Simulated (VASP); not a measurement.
Set up this calculation in VASP 6.6.1, as the native input.

| Property | Result |
| --- | --- |
| Task | single point |
| Functional | LDA |
| Potentials or basis | VASP PAW LDA potentials, release 64 (H, Br) |
| Cutoff | 500 eV |
| k mesh | 6 × 6 × 4 |
| Occupations | gaussian, width 0.05 eV |
| Spin | no spin polarisation |
| Dipole correction | no |
| Further INCAR settings | ALGO = Normal; EDIFF = 1e-06; NBANDS = 16 |

The structure of HBr lies in POSCAR:

```
HBr
1.0
    2.9070000000     -2.5840000000      0.0000000000
    2.9070000000      2.5840000000      0.0000000000
    0.0000000000      0.0000000000      5.4736500000
H Br
2 2
Direct
    0.9250000000      0.0750000000      0.8210000000
    0.0750000000      0.9250000000      0.3210000000
    0.7500000000      0.2500000000      0.0000000000
    0.2500000000      0.7500000000      0.5000000000
```

This cell differs from its parent crystal: strain -0.050 along x and y, -0.025 along z.

The input as run:

INCAR

```
ALGO = Normal ; EDIFF = 1E-6
ENCUT = 500 ; GGA_COMPAT = False
ISIF = 2 ; ISMEAR = 0
LASPH = True ; LCHARG = False
LREAL = False ; LWAVE = False
NBANDS = 16 ; NELM = 120
PREC = Accurate ; SIGMA = 0.05
```

KPOINTS

```
k-points
0
Gamma
  6 6 4
```

Potentials or basis: VASP PAW LDA potentials, release 64 (H, Br).

Launch:

```sh
$ cat potpaw_LDA.64/H/POTCAR potpaw_LDA.64/Br/POTCAR > POTCAR
$ mpirun -np 1 vasp_std > vasp.out
```

Results of the run:

| Item | Value |
| --- | --- |
| Pressure | 5.8 GPa |
| Largest force | 3.639 eV/Å |
| Band gap on the k mesh | 4.54 eV |

Caveat: the cell differs from its parent crystal (strain -0.050 along x and y, -0.025 along z); the stress differs along the axes, from -0 to 9 GPa; forces of over 1 eV/Å act on the atoms, so gaps and moduli don't describe the material at rest.

It used 36 s of CPU time on 1 thread of Intel Xeon 8481C, on a shared host.
